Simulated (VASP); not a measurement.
# Tb2GeO (Pmmm) in VASP: single point with PBE

Aim: the single point of Tb2GeO with PBE.

Everything below comes from runs of VASP 6.6.1. Logs are shortened: lines on timing, memory, paths and dates and some standing lists are left out, and cuts for length are marked.

**1. The cell of the first run**

Symmetry: Pmmm, No. 47, orthorhombic system. The conventional cell has a = 3.060 Å, b = 3.213 Å, c = 7.793 Å, α = 90.00°, β = 90.00°, γ = 90.00°. Within 3.5 Å of Tb (site symmetry mm2) lie 4 O at 2.69 Å and 2 Ge at 2.87 Å and 5 Tb at 3.05 to 3.21 Å. Within 3.8 Å of Ge (site symmetry mmm) lie 4 Tb at 2.87 Å and 4 Ge at 3.06 to 3.21 Å. Within 3.5 Å of O (site symmetry mmm) lie 8 Tb at 2.69 Å and 4 O at 3.06 to 3.21 Å.

The cell was built from a structure type or drawn by symmetry, and may not be a known phase.

**2. Single point, PBE**

The input, INCAR:

```
SYSTEM = Tb2GeO
ALGO     = Normal         ! electronic algorithm
EDIFF    = 1E-6           ! SCF threshold, eV
ENCUT    = 600            ! plane-wave cutoff, eV
GGA      = PE             ! functional
GGA_COMPAT= .False.      
ISIF     = 2              ! what is computed and relaxed
ISMEAR   = 0              ! smearing method
LASPH    = .True.         ! aspherical terms in the spheres
LCHARG   = .False.        ! write CHGCAR
LMAXMIX  = 6              ! l up to which the mixer works
LREAL    = .False.        ! projectors in reciprocal space
LWAVE    = .False.        ! write WAVECAR
NBANDS   = 27             ! bands
NELM     = 200            ! most SCF steps
PREC     = Accurate       ! precision mode
SIGMA    = 0.15           ! smearing width, eV
```

The input, KPOINTS:

```
k-points
0
Gamma
  5 4 3
  0 0 0
```

The input, POSCAR:

```
Tb2GeO
1.0
    3.2133140040      0.0000000000      0.0000000000
    0.0000000000      3.0599461611      0.0000000000
    0.0000000000      0.0000000000      7.7932208914
Tb Ge O
2 1 1
Direct
    0.0000000000      0.0000000000      0.3043883225
    0.0000000000      0.0000000000      0.6956116775
    0.5000000000      0.0000000000      0.0000000000
    0.5000000000      0.5000000000      0.5000000000
```

Potentials or basis: VASP PAW PBE potentials, release 64 (Tb_3, Ge_d, O), 4f in core.

Command:

```bash
> cat potpaw_PBE.64/Tb_3/POTCAR potpaw_PBE.64/Ge_d/POTCAR potpaw_PBE.64/O/POTCAR > POTCAR
> mpirun -np 1 vasp_std > vasp.out
```

OUTCAR:

```text
SYSTEM = Tb2GeO
   EDIFF = 1E-6
   ENCUT = 600
   GGA = PE
   ISIF = 2
   ISMEAR = 0
   LASPH = .True.
   LREAL = .False.
   NELM = 200
   PREC = Accurate

 ion  position               nearest neighbor table
   1  0.000  0.000  0.304-   4 2.69   4 2.69   4 2.69   4 2.69   3 2.87   3 2.87   2 3.05
   2  0.000  0.000  0.696-   4 2.69   4 2.69   4 2.69   4 2.69   3 2.87   3 2.87   1 3.05
   3  0.500  0.000  0.000-   1 2.87   2 2.87   1 2.87   2 2.87
   4  0.500  0.500  0.500-   1 2.69   2 2.69   1 2.69   2 2.69   1 2.69   2 2.69   1 2.69   2 2.69

  LATTYP: Found a simple orthorhombic cell.
 ALAT       =     3.0599461611
 B/A-ratio  =     1.0501210919
 C/A-ratio  =     2.5468490232

  Lattice vectors:

 A1 = (   0.0000000000,  -3.0599461611,   0.0000000000)
 A2 = (   3.2133140040,   0.0000000000,   0.0000000000)
 A3 = (   0.0000000000,   0.0000000000,   7.7932208914)

Analysis of symmetry for initial positions (statically):
=====================================================================
 Subroutine PRICEL returns:
 Original cell was already a primitive cell.

 Routine SETGRP: Setting up the symmetry group for a
 simple orthorhombic supercell.

 Subroutine GETGRP returns: Found  8 space group operations
 (whereof  8 operations were pure point group operations)
 out of a pool of  8 trial point group operations.

The static configuration has the point symmetry D_2h.

Analysis of symmetry for dynamics (positions and initial velocities):
=====================================================================
 Subroutine PRICEL returns:
 Original cell was already a primitive cell.

 Routine SETGRP: Setting up the symmetry group for a
 simple orthorhombic supercell.

 Subroutine GETGRP returns: Found  8 space group operations
 (whereof  8 operations were pure point group operations)
 out of a pool of  8 trial point group operations.

The dynamic configuration has the point symmetry D_2h.

 Subroutine INISYM returns: Found  8 space group operations
 (whereof  8 operations are pure point group operations),
 and found     1 'primitive' translations

----------------------------------------------------------------------------------------

                                     Primitive cell

  volume of cell :      76.6274

  direct lattice vectors                    reciprocal lattice vectors
     3.213314004  0.000000000  0.000000000     0.311205192  0.000000000  0.000000000
     0.000000000  3.059946161  0.000000000     0.000000000  0.326803136  0.000000000
     0.000000000  0.000000000  7.793220891     0.000000000  0.000000000  0.128316650

  length of vectors
     3.213314004  3.059946161  7.793220891     0.311205192  0.326803136  0.128316650

  position of ions in fractional coordinates (direct lattice)
     0.000000000  0.000000000  0.304388323
     0.000000000  0.000000000  0.695611677
     0.500000000  0.000000000  0.000000000
     0.500000000  0.500000000  0.500000000

  ion indices of the primitive-cell ions
   primitive index   ion index
                 1           1
                 2           2
                 3           3
                 4           4

----------------------------------------------------------------------------------------

 KPOINTS: k-points

Automatic generation of k-mesh.
 Grid dimensions read from file:
 generate k-points for:    5    4    3

 Generating k-lattice:

  Cartesian coordinates                     Fractional coordinates (reciprocal lattice)
     0.062241038  0.000000000  0.000000000     0.200000000  0.000000000  0.000000000
     0.000000000  0.081700784  0.000000000     0.000000000  0.250000000  0.000000000
     0.000000000  0.000000000  0.042772217     0.000000000  0.000000000  0.333333333

  Length of vectors
     0.062241038  0.081700784  0.042772217

  Shift w.r.t. Gamma in fractional coordinates (k-lattice)
     0.000000000  0.000000000  0.000000000

 Subroutine IBZKPT returns following result:
 ===========================================

 Found     18 irreducible k-points:

 Following reciprocal coordinates:
            Coordinates               Weight
  0.000000  0.000000  0.000000      1.000000
  0.200000  0.000000  0.000000      2.000000
  0.400000  0.000000  0.000000      2.000000
  0.000000  0.250000  0.000000      2.000000
  0.200000  0.250000  0.000000      4.000000
  0.400000  0.250000  0.000000      4.000000
[... 10 lines left out ...]
  0.200000  0.500000  0.333333      4.000000
  0.400000  0.500000  0.333333      4.000000
   k-points           NKPTS =     18   k-points in BZ     NKDIM =     18   number of bands    NBANDS=     27
   number of dos      NEDOS =    301   number of ions     NIONS =      4
   total plane-waves  NPLWV =  43008
   dimension x,y,z NGX =    28 NGY =   24 NGZ =   64
   dimension x,y,z NGXF=    56 NGYF=   48 NGZF=  128
   ions per type =               2   1   1
   NGX,Y,Z   is equivalent  to a cutoff of  14.49, 13.04, 13.65 a.u.
   NGXF,Y,Z  is equivalent  to a cutoff of  28.97, 26.08, 27.31 a.u.
 SYSTEM =  Tb2GeO
   PREC   = accura    normal or accurate (medium, high low for compatibility)
   ISTART =      0    job   : 0-new  1-cont  2-samecut
   ICHARG =      2    charge: 1-file 2-atom 10-const
   ISPIN  =      1    spin polarized calculation?
   LNONCOLLINEAR =      F non collinear calculations
   LSORBIT =      F    spin-orbit coupling
   LASPH  =      T    aspherical Exc in radial PAW
   ENCUT  =  600.0 eV  44.10 Ry    6.64 a.u.   6.42  6.11 15.56*2*pi/ulx,y,z
   NELM   =    200;   NELMIN=  2; NELMDL= -5     # of ELM steps
   EDIFF  = 0.1E-05   stopping-criterion for ELM
   LREAL  =      F    real-space projection
   EDIFFG = 0.1E-04   stopping-criterion for IOM
   NSW    =      0    number of steps for IOM
   IBRION =     -1    ionic relax: 0-MD 1-quasi-New 2-CG
   NFREE  =      0    steps in history (QN), initial steepest desc. (CG)
   ISIF   =      2    stress and relaxation
   ISYM   =      2    0-nonsym 1-usesym 2-fastsym
   POTIM  = 0.5000    time-step for ionic-motion
   TEBEG  =    0.0;   TEEND  =   0.0 temperature during run
   PSTRESS=    0.0 pullay stress
   NELECT =      38.0000    total number of electrons
   NUPDOWN=      -1.0000    fix difference up-down
   EMIN   =  10.00;   EMAX   =-10.00  energy-range for DOS
   EFERMI =   0.00;   METHOD = LEGACY
   ISMEAR =     0;   SIGMA  =   0.15  broadening in eV -4-tet -1-fermi 0-gaus
   EFERMI_NEDOS =   21; number of points for ismear=-14 and -15
   IALGO  =     38    algorithm
   IMIX   =      4    mixing-type and parameters
     AMIX     =   0.40;   BMIX     =  1.00
     AMIX_MAG =   1.60;   BMIX_MAG =  1.00
  volume/ion in A,a.u.               =      19.16       129.28
  Fermi-wavevector in a.u.,A,eV,Ry     =   1.295810  2.448726 22.845869  1.679124
  Thomas-Fermi vector in A             =   2.427306
   LORBIT       =      0    0 simple, 1 ext, 2 COOP (PROOUT), +10 PAW based schemes
   GGA     = PE    functional components
   LHFCALC =     F    Hartree Fock is set to
   AEXX    =    0.0000 exact exchange contribution
   IVDW    =     0    specifies the selected vdW correction
   LEPSILON=     F    determine dielectric tensor
   LRPA    =     F    only Hartree local field effects (RPA)
 non-spin polarized calculation
 Gauss-broadening in eV      SIGMA  =   0.15
  energy-cutoff  :      600.00
  volume of cell :       76.63
 maximum number of plane-waves:      2580
 NGX is ok and might be reduce to    28
   NGX = 13   NGY = 13   NGZ = 31

 number of electron      38.0000011 magnetization

 Free energy of the ion-electron system (eV)
  ---------------------------------------------------
  ext. energy  EPLUGINS =         0.00000000
  ---------------------------------------------------
  free energy    TOTEN  =       -22.73887766 eV

  energy without entropy =      -22.72673645  energy(sigma->0) =      -22.73280706

 E-fermi :   5.2058     XC(G=0): -10.9769

 val. band max:        5.0603703035   @ k =   0.4000   0.0000   0.3333
 cond. band min:       5.3024680544   @ k =   0.4000   0.2500   0.0000
 fundamental gap:      0.2420977509
 Fermi energy:         5.2058159494

 k-point     1 :       0.0000    0.0000    0.0000
  band No.  band energies     occupation
      1     -18.8883      2.00000
      2     -18.7868      2.00000
      3     -18.7125      2.00000
      4     -18.7114      2.00000
      5     -18.7024      2.00000
      6     -18.2847      2.00000
[... 19 lines left out ...]
     26      10.8565      0.00000
     27      11.6219      0.00000

 k-point     2 :       0.2000    0.0000    0.0000
  band No.  band energies     occupation
      1     -18.8699      2.00000
      2     -18.7916      2.00000
      3     -18.7323      2.00000
      4     -18.7103      2.00000
      5     -18.6914      2.00000
      6     -18.2144      2.00000
[... 19 lines left out ...]
     26       9.6358      0.00000
     27      10.6194      0.00000

 k-point     3 :       0.4000    0.0000    0.0000
  band No.  band energies     occupation
      1     -18.8512      2.00000
      2     -18.7994      2.00000
      3     -18.7583      2.00000
      4     -18.7085      2.00000
      5     -18.7043      2.00000
      6     -18.2468      2.00000
[... 19 lines left out ...]
     26       9.6451      0.00000
     27       9.9853      0.00000

 k-point     4 :       0.0000    0.2500    0.0000
  band No.  band energies     occupation
      1     -18.8537      2.00000
      2     -18.7978      2.00000
      3     -18.7267      2.00000
      4     -18.7106      2.00000
      5     -18.6947      2.00000
      6     -18.1383      2.00000
[... 19 lines left out ...]
     26       9.5941      0.00000
     27       9.6355      0.00000
[... 336 lines left out ...]
      4     -18.7089      2.00000
      5     -18.6813      2.00000
      6     -18.5241      2.00000
[... 19 lines left out ...]
     26       9.4537      0.00000
     27      10.0607      0.00000

 k-point    17 :       0.2000    0.5000    0.3333
  band No.  band energies     occupation
      1     -18.8168      2.00000
      2     -18.7997      2.00000
      3     -18.7461      2.00000
      4     -18.7341      2.00000
      5     -18.6780      2.00000
      6     -18.4353      2.00000
[... 19 lines left out ...]
     26       9.4513      0.00000
     27      10.4644      0.00000

 k-point    18 :       0.4000    0.5000    0.3333
  band No.  band energies     occupation
      1     -18.8289      2.00000
      2     -18.7791      2.00000
      3     -18.7653      2.00000
      4     -18.7348      2.00000
      5     -18.6798      2.00000
      6     -18.2747      2.00000
[... 19 lines left out ...]
     26      11.1354      0.00000
     27      11.5827      0.00000

------------------------ aborting loop because EDIFF is reached ----------------------------------------

  FORCE on cell =-STRESS in cart. coord.  units (eV):
  Direction    XX          YY          ZZ          XY          YZ          ZX
  --------------------------------------------------------------------------------------
  -------------------------------------------------------------------------------------
  Total        0.0698585      0.1935095     -0.0040219     -0.0000000      0.0000000      0.0000000
  in kB        1.4606501      4.0460290     -0.0840926     -0.0000000      0.0000000      0.0000000
  external PRESSURE =       1.8075288 kB  Pullay stress =       0.0000000 kB

 VOLUME and BASIS-vectors are now :
 -----------------------------------------------------------------------------
  energy-cutoff  :      600.00
  volume of cell :       76.63
      direct lattice vectors                 reciprocal lattice vectors
     3.213314004  0.000000000  0.000000000     0.311205192  0.000000000  0.000000000
     0.000000000  3.059946161  0.000000000     0.000000000  0.326803136  0.000000000
     0.000000000  0.000000000  7.793220891     0.000000000  0.000000000  0.128316650

 POSITION                                       TOTAL-FORCE (eV/Angst)
 -----------------------------------------------------------------------------------
      0.00000      0.00000      2.37217        -0.000000      0.000000      0.027503
      0.00000      0.00000      5.42106         0.000000      0.000000     -0.027503
      1.60666      0.00000      0.00000         0.000000      0.000000     -0.000000
      1.60666      1.52997      3.89661         0.000000      0.000000     -0.000000
 -----------------------------------------------------------------------------------
    total drift:                                0.000000      0.000000     -0.000000

  FREE ENERGIE OF THE ION-ELECTRON SYSTEM (eV)
  ---------------------------------------------------
  free  energy   TOTEN  =       -22.7388776589 eV

  energy  without entropy=      -22.7267364517  energy(sigma->0) =      -22.73280706
```

It took 26 s on 1 thread of AMD EPYC 9R45 (Zen 5), shared host; peak memory 0.19 GiB.

Results:

| Quantity | Value |
| --- | --- |
| Free energy | -22.7389 eV |
| Pressure | 0.2 GPa |
| Largest force | 0.028 eV/Å |
| Band gap on the k mesh | zero (bands 19 and 20 overlap by 0.93 eV) |

Forces in eV/Å, atoms in the order of the input:
```
Tb   0.000  0.000  0.028
Tb   0.000  0.000 -0.028
Ge   0.000  0.000  0.000
O    0.000  0.000  0.000
```

Caveat: the k points lie up to 0.51 Å⁻¹ apart, too coarse for converged energies and pressures of a metal; spin-orbit coupling is left out, which moves the levels of the heavy elements; the 4f electrons are frozen in the core, so they carry no moment and show no levels; the run has no spin polarisation.
